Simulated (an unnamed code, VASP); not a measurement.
Zr in VASP and in the unnamed code

```
Zr
1.0
     2.75405    0.00000    0.00000
     0.00000    2.75405    0.00000
     0.00000    0.00000    2.75405
Zr
1
Direct
  0.00000 0.00000 0.00000
```

Alike in both runs: task single point; functional LDA; k mesh 13 × 13 × 13; occupations fermi-dirac, width 0.1 eV; no spin polarisation.

|  | VASP | unnamed code |
| --- | --- | --- |
| version | VASP 6.6.1 | unnamed code |
| potentials or method | VASP PAW LDA potentials, release 64 (Zr_sv), cutoff 520 eV | plane waves (420 eV) with PAW, scalar-relativistic |
| valence electrons in the cell | 12 | 12 |

VASP gave:

| Quantity | Value |
| --- | --- |
| pressure (GPa) | 8.6 |

Problem. Which values does the unnamed code return?

Solution. Pressure (GPa): 8.4.

LDA's correlation is that of Perdew and Zunger in VASP and of Perdew and Wang (1992) in the unnamed code.

Cost of the runs:

|  | VASP | unnamed code |
| --- | --- | --- |
| wall time | not given | 0.69 s |
| run on | 1 core | 2 threads |
| processor | AMD EPYC 7R13 (Zen 3) | Arm Neoverse V1 |
| launch command | `mpirun -np 1 vasp_std > vasp.out` | not recorded |

Each time is that of a single run on a host shared with other jobs, which can slow it. A time includes anything else that the run computed. The unnamed code was a development build. These times show the scale of the cost.
